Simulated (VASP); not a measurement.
CClH3: single point with PBE+D3(BJ)

The system is CClH3, in a box.

```
C Cl H
1.0
    12.76707    0.00000    0.00000
     0.00000   13.26707    0.00000
     0.00000    0.00000   13.76707
C Cl H
1 1 3
Direct
  0.49971 0.51448 0.49583
  0.53761 0.39988 0.55477
  0.55738 0.57256 0.51337
  0.42222 0.53619 0.52245
  0.49747 0.50112 0.41750
```

```
Program                : VASP 6.6.1
Task                   : single point
Functional             : PBE
Dispersion             : D3(BJ)
Potentials or basis    : VASP PAW PBE potentials, release 64 (C, Cl, H)
Cutoff                 : 520 eV
k mesh                 : 1 × 1 × 1
Occupations            : gaussian, width 0.005 eV
Spin                   : no spin polarisation
Dipole correction      : no
Further INCAR settings : ALGO = Normal; EDIFF = 1e-06; NBANDS = 15; NELMDL = -8
```

```
Largest force                   : 0.120 eV/Å
Gap between the frontier levels : 6.22 eV
Dispersion energy per atom      : -0.012 eV
```

Forces on the atoms (eV/Å):
```
C    0.014 -0.108  0.048
Cl  -0.023  0.075 -0.040
H    0.023  0.027  0.007
H   -0.013  0.006  0.003
H   -0.001  0.000 -0.020
```

Levels at points of the mesh, in eV from the valence-band top:
```
           k point  band 3  band 4  band 5  band 6  band 7  band 8  band 9  band 10  band 11  band 12
(0.00, 0.00, 0.00)   -3.88   -3.88   -3.19    0.00    0.00    6.22    6.63     7.39     7.46     7.52
```

Wall time 2 min on 1 thread of Intel Xeon 8481C, with other jobs on the host, peak memory 1.7 GiB.
